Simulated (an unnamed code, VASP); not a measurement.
# One calculation of Cr, two programs

```
Cr
1.0
    -1.39425    1.39425    1.39425
     1.39425   -1.39425    1.39425
     1.39425    1.39425   -1.39425
Cr
1
Direct
  0.00000 0.00000 0.00000
```

Alike in both runs: task single point; functional LDA; k mesh 3 × 3 × 3; occupations fermi-dirac, width 0.1 eV; no spin polarisation.

```csv
,VASP,unnamed code
version,VASP 6.6.1,unnamed code
potentials or method,"VASP PAW LDA potentials, release 64 (Cr_pv), cutoff 500 eV","plane waves (420 eV) with PAW, scalar-relativistic"
valence electrons in the cell,12,14
```

```csv
,VASP,unnamed code,unnamed code less VASP
pressure (GPa),14.7,14.7,-0.03
```

LDA's correlation is that of Perdew and Zunger in VASP and of Perdew and Wang (1992) in the unnamed code. VASP's potentials hold 12 valence electrons a cell and the unnamed code's 14, so a difference there can come from the potentials and not from the codes.

The k mesh is coarse, so the values compare programs but aren't converged.

Time and hardware:

|  | VASP | unnamed code |
| --- | --- | --- |
| wall time | not given | 0.84 s |
| run on | 1 core | 2 threads |
| processor | Intel Xeon 8259CL | Arm Neoverse V1 |
| launch command | `mpirun -np 1 vasp_std > vasp.out` | `dft run input.yaml --threads 2 --pin off --max-ram 5120MiB --backend cpu --events-out ev --progress --plain --runs-dir out` |

Each run was timed once on a shared host, so it is rough. A time includes anything else that the run computed. The unnamed code was a development build.
